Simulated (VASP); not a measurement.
# HC6 in VASP: single point with PBE

Aim: the single point of HC6 with PBE.

Everything below comes from runs of VASP 6.6.1. Logs are shortened: lines on timing, memory, paths and dates and some standing lists are left out, and cuts for length are marked.

### Step 1. The cell of the first run

The cell holds a slab with vacuum, 7 atoms: a = 2.526 Å, b = 2.526 Å, c = 23.667 Å, α = 90.00°, β = 90.00°, γ = 120.00°.

### Step 2. Single point, PBE

Input file INCAR:

```
PREC = Accurate ; ENCUT = 520
EDIFF = 1E-6 ; ISMEAR = 0
SIGMA = 0.05 ; LREAL = False
LASPH = True ; NELM = 120
ALGO = Normal ; ISIF = 2
LWAVE = False ; LCHARG = False
LDIPOL = True ; IDIPOL = 3
DIPOL = 0.5 0.5 0.378 ; GGA = PE
NBANDS = 22 ; GGA_COMPAT = False
NELMDL = -8
```

Input file KPOINTS:

```
Automatic mesh
0
Gamma
  15 15 1
```

Input file POSCAR:

```
HC6
1.0
    2.5255210061      0.0000000289      0.0000000000
   -1.2627605281      2.1871653346      0.0000000000
    0.0000000000      0.0000000000     23.6671289997
C H
6 1
Direct
    1.0000000000      0.0000000000      0.3014718089
    0.6666666667      0.3333333333      0.3220138999
    0.6666666667      0.3333333333      0.3878877035
    0.3333333333      0.6666666667      0.4092408439
    0.3333333333      0.6666666667      0.4762233745
    0.0000000000      0.0000000000      0.4959122510
    1.0000000000      0.0000000000      0.2545961348
```

Potentials or basis: VASP PAW PBE potentials, release 64 (C, H).

Started as:

```console
$ cat potpaw_PBE.64/C/POTCAR potpaw_PBE.64/H/POTCAR > POTCAR
$ mpirun -np 1 vasp_std > vasp.out
```

OUTCAR:

```text
PREC = Accurate
   ENCUT = 520
   EDIFF = 1E-6
   ISMEAR = 0
   LREAL = False
   LASPH = True
   NELM = 120
   ISIF = 2
   GGA = PE
   NELMDL = -8

 ion  position               nearest neighbor table
   1  0.000  0.000  0.301-   7 1.11   2 1.54   2 1.54   2 1.54
   2  0.667  0.333  0.322-   1 1.54   1 1.54   1 1.54   3 1.56
   3  0.667  0.333  0.388-   4 1.54   4 1.54   4 1.54   2 1.56
   4  0.333  0.667  0.409-   3 1.54   3 1.54   3 1.54   5 1.59
   5  0.333  0.667  0.476-   6 1.53   6 1.53   6 1.53   4 1.59
   6  0.000  0.000  0.496-   5 1.53   5 1.53   5 1.53
   7  0.000  0.000  0.255-   1 1.11

  LATTYP: Found a hexagonal cell.
 ALAT       =     2.5255210061
 C/A-ratio  =     9.3711867542

  Lattice vectors:

 A1 = (   2.5255210061,   0.0000000289,   0.0000000000)
 A2 = (  -1.2627605281,   2.1871653346,   0.0000000000)
 A3 = (   0.0000000000,   0.0000000000,  23.6671289997)

Analysis of symmetry for initial positions (statically):
=====================================================================
 Subroutine PRICEL returns:
 Original cell was already a primitive cell.

 Routine SETGRP: Setting up the symmetry group for a
 hexagonal supercell.

 Subroutine GETGRP returns: Found  6 space group operations
 (whereof  6 operations were pure point group operations)
 out of a pool of 24 trial point group operations.

The static configuration has the point symmetry C_3v.

Analysis of symmetry for dynamics (positions and initial velocities):
=====================================================================
 Subroutine PRICEL returns:
 Original cell was already a primitive cell.

 Routine SETGRP: Setting up the symmetry group for a
 hexagonal supercell.

 Subroutine GETGRP returns: Found  6 space group operations
 (whereof  6 operations were pure point group operations)
 out of a pool of 24 trial point group operations.

The dynamic configuration has the point symmetry C_3v.

 Subroutine INISYM returns: Found  6 space group operations
 (whereof  6 operations are pure point group operations),
 and found     1 'primitive' translations

----------------------------------------------------------------------------------------

                                     Primitive cell

  volume of cell :     130.7309

  direct lattice vectors                    reciprocal lattice vectors
     2.525521006  0.000000029  0.000000000     0.395957900  0.228606406  0.000000000
    -1.262760528  2.187165335  0.000000000    -0.000000005  0.457212803  0.000000000
     0.000000000  0.000000000 23.667129000     0.000000000  0.000000000  0.042252696

  length of vectors
     2.525521006  2.525521006 23.667129000     0.457212803  0.457212803  0.042252696

  position of ions in fractional coordinates (direct lattice)
     0.000000000  0.000000000  0.301471809
     0.666666667  0.333333333  0.322013900
     0.666666667  0.333333333  0.387887703
     0.333333333  0.666666667  0.409240844
     0.333333333  0.666666667  0.476223375
     0.000000000  0.000000000  0.495912251
     0.000000000  0.000000000  0.254596135

  ion indices of the primitive-cell ions
   primitive index   ion index
                 1           1
                 2           2
                 3           3
                 4           4
                 5           5
                 6           6
                 7           7

----------------------------------------------------------------------------------------

 KPOINTS: Automatic mesh

Automatic generation of k-mesh.
 Grid dimensions read from file:
 generate k-points for:   15   15    1

 Generating k-lattice:

  Cartesian coordinates                     Fractional coordinates (reciprocal lattice)
     0.026397193  0.015240427  0.000000000     0.066666667  0.000000000  0.000000000
    -0.000000000  0.030480854  0.000000000     0.000000000  0.066666667  0.000000000
     0.000000000  0.000000000  0.042252696     0.000000000  0.000000000  1.000000000

  Length of vectors
     0.030480854  0.030480854  0.042252696

  Shift w.r.t. Gamma in fractional coordinates (k-lattice)
     0.000000000  0.000000000  0.000000000

 Subroutine IBZKPT returns following result:
 ===========================================

 Found     27 irreducible k-points:

 Following reciprocal coordinates:
            Coordinates               Weight
  0.000000  0.000000  0.000000      1.000000
  0.066667  0.000000  0.000000      6.000000
  0.133333  0.000000  0.000000      6.000000
  0.200000  0.000000  0.000000      6.000000
  0.266667  0.000000  0.000000      6.000000
  0.333333  0.000000  0.000000      6.000000
[... 16 lines left out ...]
  0.333333  0.200000  0.000000     12.000000
  0.400000  0.200000  0.000000      6.000000
 [... further k-points ...]
   k-points           NKPTS =     27   k-points in BZ     NKDIM =     27   number of bands    NBANDS=     22
   number of dos      NEDOS =    301   number of ions     NIONS =      7
   total plane-waves  NPLWV =  72000
   dimension x,y,z NGX =    20 NGY =   20 NGZ =  180
   dimension x,y,z NGXF=    40 NGYF=   40 NGZF=  360
   ions per type =               6   1
   NGX,Y,Z   is equivalent  to a cutoff of  13.17, 13.17, 12.64 a.u.
   NGXF,Y,Z  is equivalent  to a cutoff of  26.33, 26.33, 25.29 a.u.
 SYSTEM =  unknown system
   PREC   = accura    normal or accurate (medium, high low for compatibility)
   ISTART =      0    job   : 0-new  1-cont  2-samecut
   ICHARG =      2    charge: 1-file 2-atom 10-const
   ISPIN  =      1    spin polarized calculation?
   LNONCOLLINEAR =      F non collinear calculations
   LSORBIT =      F    spin-orbit coupling
   LASPH  =      T    aspherical Exc in radial PAW
   ENCUT  =  520.0 eV  38.22 Ry    6.18 a.u.   4.70  4.70 44.01*2*pi/ulx,y,z
   NELM   =    120;   NELMIN=  2; NELMDL= -8     # of ELM steps
   EDIFF  = 0.1E-05   stopping-criterion for ELM
   LREAL  =      F    real-space projection
   EDIFFG = 0.1E-04   stopping-criterion for IOM
   NSW    =      0    number of steps for IOM
   IBRION =     -1    ionic relax: 0-MD 1-quasi-New 2-CG
   NFREE  =      0    steps in history (QN), initial steepest desc. (CG)
   ISIF   =      2    stress and relaxation
   ISYM   =      2    0-nonsym 1-usesym 2-fastsym
   POTIM  = 0.5000    time-step for ionic-motion
   TEBEG  =    0.0;   TEEND  =   0.0 temperature during run
   PSTRESS=    0.0 pullay stress
   NELECT =      25.0000    total number of electrons
   NUPDOWN=      -1.0000    fix difference up-down
   EMIN   =  10.00;   EMAX   =-10.00  energy-range for DOS
   EFERMI =   0.00;   METHOD = LEGACY
   ISMEAR =     0;   SIGMA  =   0.05  broadening in eV -4-tet -1-fermi 0-gaus
   EFERMI_NEDOS =   21; number of points for ismear=-14 and -15
   IALGO  =     38    algorithm
   IMIX   =      4    mixing-type and parameters
     AMIX     =   0.40;   BMIX     =  1.00
     AMIX_MAG =   1.60;   BMIX_MAG =  1.00
  volume/ion in A,a.u.               =      18.68       126.03
  Fermi-wavevector in a.u.,A,eV,Ry     =   0.943182  1.782355 12.103634  0.889592
  Thomas-Fermi vector in A             =   2.070864
   LORBIT       =      0    0 simple, 1 ext, 2 COOP (PROOUT), +10 PAW based schemes
   GGA     = PE    functional components
   LHFCALC =     F    Hartree Fock is set to
   AEXX    =    0.0000 exact exchange contribution
   IVDW    =     0    specifies the selected vdW correction
   LEPSILON=     F    determine dielectric tensor
   LRPA    =     F    only Hartree local field effects (RPA)
 non-spin polarized calculation
 Gauss-broadening in eV      SIGMA  =   0.05
  energy-cutoff  :      520.00
  volume of cell :      130.73
 maximum number of plane-waves:      3557
 NGX is ok and might be reduce to    20

 number of electron      25.0000002 magnetization

 dipolmoment           0.000000      0.000000      0.105086 electrons x Angstroem

 Free energy of the ion-electron system (eV)
  ---------------------------------------------------
  ext. energy  EPLUGINS =         0.00000000
  ---------------------------------------------------
  free energy    TOTEN  =       -55.98654817 eV

  energy without entropy =      -55.97833360  energy(sigma->0) =      -55.98244088

 E-fermi :   0.2281     XC(G=0):  -4.4632

 val. band max:        0.2067439680   @ k =   0.3333   0.1333   0.0000
 cond. band min:       0.2407960547   @ k =   0.2667   0.2000   0.0000
 fundamental gap:      0.0340520867
 Fermi energy:         0.2281209807

 k-point     1 :       0.0000    0.0000    0.0000
  band No.  band energies     occupation
      1     -21.7655      2.00000
      2     -19.8696      2.00000
      3     -17.4705      2.00000
      4     -12.5931      2.00000
      5      -8.6789      2.00000
      6      -4.4645      2.00000
[... 14 lines left out ...]
     21       6.4746      0.00000
     22       6.9621      0.00000

 k-point     2 :       0.0667    0.0000    0.0000
  band No.  band energies     occupation
      1     -21.6572      2.00000
      2     -19.7636      2.00000
      3     -17.3693      2.00000
      4     -12.4975      2.00000
      5      -8.6005      2.00000
      6      -4.4435      2.00000
[... 14 lines left out ...]
     21       6.6553      0.00000
     22       6.9181      0.00000

 k-point     3 :       0.1333    0.0000    0.0000
  band No.  band energies     occupation
      1     -21.3329      2.00000
      2     -19.4465      2.00000
      3     -17.0668      2.00000
      4     -12.2166      2.00000
      5      -8.3763      2.00000
      6      -5.3669      2.00000
[... 14 lines left out ...]
     21       6.7988      0.00000
     22       7.2675      0.00000
[... 476 lines left out ...]
 k-point    23 :       0.3333    0.2000    0.0000
  band No.  band energies     occupation
      1     -16.7196      2.00000
      2     -15.1198      2.00000
      3     -13.6080      2.00000
      4     -12.4212      2.00000
      5     -11.9037      2.00000
      6     -10.2694      2.00000
[... 14 lines left out ...]
     21       9.9157      0.00000
     22      10.4257      0.00000

 k-point    24 :       0.4000    0.2000    0.0000
  band No.  band energies     occupation
      1     -15.8099      2.00000
      2     -15.0436      2.00000
      3     -13.6632      2.00000
      4     -12.8329      2.00000
      5     -11.7236      2.00000
      6     -11.0641      2.00000
[... 14 lines left out ...]
     21      10.1849      0.00000
     22      10.9292      0.00000

 [... further k-points ...]

------------------------ aborting loop because EDIFF is reached ----------------------------------------

 vacuum level on the upper side and lower side of the slab       (xc-potential included)         1.515        -1.853

  FORCE on cell =-STRESS in cart. coord.  units (eV):
  Direction    XX          YY          ZZ          XY          YZ          ZX
  --------------------------------------------------------------------------------------
  -------------------------------------------------------------------------------------
  Total        0.1350946      0.1350946     -1.3604725     -0.0000000      0.0000000      0.0000000
  in kB        1.6556566      1.6556566    -16.6733238     -0.0000000      0.0000000      0.0000000
  external PRESSURE =      -4.4540035 kB  Pullay stress =       0.0000000 kB

 VOLUME and BASIS-vectors are now :
 -----------------------------------------------------------------------------
  energy-cutoff  :      520.00
  volume of cell :      130.73
      direct lattice vectors                 reciprocal lattice vectors
     2.525521006  0.000000029  0.000000000     0.395957900  0.228606406  0.000000000
    -1.262760528  2.187165335  0.000000000    -0.000000005  0.457212803  0.000000000
     0.000000000  0.000000000 23.667129000     0.000000000  0.000000000  0.042252696

 POSITION                                       TOTAL-FORCE (eV/Angst)
 -----------------------------------------------------------------------------------
      0.00000      0.00000      7.13497         0.000000     -0.000000     -0.025333
      1.26276      0.72906      7.62114        -0.000000      0.000000     -0.051098
      1.26276      0.72906      9.18019         0.000000     -0.000000      0.221846
     -0.00000      1.45811      9.68556        -0.000000      0.000000     -0.266886
     -0.00000      1.45811     11.27084         0.000000     -0.000000      3.481828
      0.00000      0.00000     11.73682        -0.000000     -0.000000     -3.359125
      0.00000      0.00000      6.02556        -0.000000     -0.000000     -0.001232
 -----------------------------------------------------------------------------------
    total drift:                               -0.000000     -0.000000     -0.000131

  FREE ENERGIE OF THE ION-ELECTRON SYSTEM (eV)
  ---------------------------------------------------
  free  energy   TOTEN  =       -55.9865481716 eV

  energy  without entropy=      -55.9783335958  energy(sigma->0) =      -55.98244088

 vacuum level on the upper side and lower side of the slab         5.466         2.024
```

It took 3.3 min on 1 thread of Intel Xeon 8481C, shared host; peak memory 0.27 GiB.

What came out:

| Item | Value |
| --- | --- |
| Free energy | -55.9865 eV |
| Largest force | 3.482 eV/Å |
| Band gap on the k mesh | zero (an odd number of electrons rules out a gap without spin polarisation) |

Forces in eV/Å, atoms in the order of the input:
```
C    0.000  0.000 -0.025
C    0.000  0.000 -0.051
C    0.000  0.000  0.222
C    0.000  0.000 -0.267
C    0.000  0.000  3.482
C    0.000  0.000 -3.359
H    0.000  0.000 -0.001
```

Caveat: an odd number of electrons without spin polarisation forces a metal; a magnetic or distorted state may lie lower.

The gap in the log of VASP goes by the Fermi energy; the results here count the filled bands.